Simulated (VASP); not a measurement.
Set up this calculation in VASP 6.6.1, as the native input.

- Task: single point
- Functional: PBE
- Dispersion: D3(BJ)
- Potentials or basis: VASP PAW PBE potentials, release 64 (S, W_sv)
- Cutoff: 520 eV
- k mesh: 12 × 12 × 1
- Occupations: gaussian, width 0.02 eV
- Spin: no spin polarisation
- Dipole correction: yes
- Further INCAR settings: ALGO = Normal; EDIFF = 1e-07; NBANDS = 20

The structure of WS2 lies in POSCAR:

```
WS2
1.0
    3.2230000000      0.0000000000      0.0000000000
   -1.6115000000      2.7911998764      0.0000000000
    0.0000000000      0.0000000000     32.2910878415
S W
2 1
Direct
    0.3333333333      0.6666666667      0.4550091869
    0.3333333333      0.6666666667      0.5450030581
    0.6666666667      0.3333333333      0.5000061204
```

These files were run (other wordings do the same):

INCAR

```
SYSTEM = WS2
PREC = Accurate ; ENCUT = 520
EDIFF = 1E-7 ; ISMEAR = 0
SIGMA = 0.02 ; LREAL = .False.
LASPH = .True. ; NELM = 80
ALGO = Normal ; ISIF = 2
LWAVE = .False. ; LCHARG = .True.
LDIPOL = .True. ; IDIPOL = 3
DIPOL = 0.5 0.5 0.500 ; GGA = PE
IVDW = 12 ; LELF = .True.
LVHAR = .True. ; LVACPOTAV = .True.
NBANDS = 20
```

KPOINTS

```
regular mesh
0
Gamma
  12 12 1
  0 0 0
```

Potentials or basis: VASP PAW PBE potentials, release 64 (S, W_sv).

Launch:

```sh
$ cat potpaw_PBE.64/S/POTCAR potpaw_PBE.64/W_sv/POTCAR > POTCAR
$ mpirun -np 1 vasp_std > vasp.out
```

It gave:

```yaml
Largest_force: 2.254 eV/Å
Band_gap_on_the_k_mesh: 0.75 eV (least direct gap 1.42 eV)
Dispersion_energy_per_atom: -0.305 eV
Ionisation_potential_of_the_upper_face: 5.34 eV
```

Caveat: spin-orbit coupling is left out, which moves the levels of the heavy elements.

Run time: 3.2 min on 1 thread of AMD EPYC 7R13 Processor (Zen 3) (shared host), peak memory 0.39 GiB.
